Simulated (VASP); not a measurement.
Set up this calculation in VASP 6.6.1, as the native input.

| Quantity | Value |
| --- | --- |
| Task | single point |
| Functional | PBE exchange alone |
| Potentials or basis | VASP PAW PBE potentials, release 64 (Mn_pv, S) |
| Cutoff | 520 eV |
| k mesh | 9 × 9 × 9 |
| Occupations | fermi-dirac, width 0.05 eV |
| Spin | collinear spin, ferromagnetic start |
| Starting moments | [4.0, 0.0] μB |
| Dipole correction | no |
| Further INCAR settings | ALGO = Normal; EDIFF = 1e-06; NBANDS = 20 |

The structure of MnS lies in POSCAR:

```
MnS
1.0
    0.0000000000      2.6045000000      2.6045000000
    2.6045000000      0.0000000000      2.6045000000
    2.6045000000      2.6045000000      0.0000000000
Mn S
1 1
Direct
    0.0000000000      0.0000000000      0.0000000000
    0.5000000000      0.5000000000      0.5000000000
```

These files were run (other wordings do the same):

INCAR

```
SYSTEM = MnS
PREC = Accurate
ENCUT = 520
EDIFF = 1E-6
ISMEAR = -1
SIGMA = 0.05
LREAL = .FALSE.
LASPH = .TRUE.
NELM = 150
ALGO = Normal
ISIF = 2
LWAVE = .FALSE.
LCHARG = .FALSE.
ISPIN = 2
MAGMOM = 4 0
LORBIT = 11
LMAXMIX = 4
GGA = PE
ALDAC = 0.0
AGGAC = 0.0
NBANDS = 20
```

KPOINTS

```
Automatic mesh
0
G
  9 9 9
  0 0 0
```

Potentials or basis: VASP PAW PBE potentials, release 64 (Mn_pv, S).

Command:

```console
$ cat potpaw_PBE.64/Mn_pv/POTCAR potpaw_PBE.64/S/POTCAR > POTCAR
$ mpirun -np 1 vasp_std > vasp.out
```

Results of the run:

```yaml
Pressure: 12.7 GPa
Net_moment: 4.86 μB per cell
Site_moments: Mn +4.39; S +0.10 μB
Valence_electrons_inside_the_program's_atomic_spheres: Mn 11.31; S 3.79
```

Caveat: the cell stands under pressure; a cell with one magnetic atom can't hold antiferromagnetic order, which such compounds often take.

Wall time 91 s on 1 thread of Oxide Virtual Turin-like Processor, with other jobs on the host, peak memory 0.16 GiB.
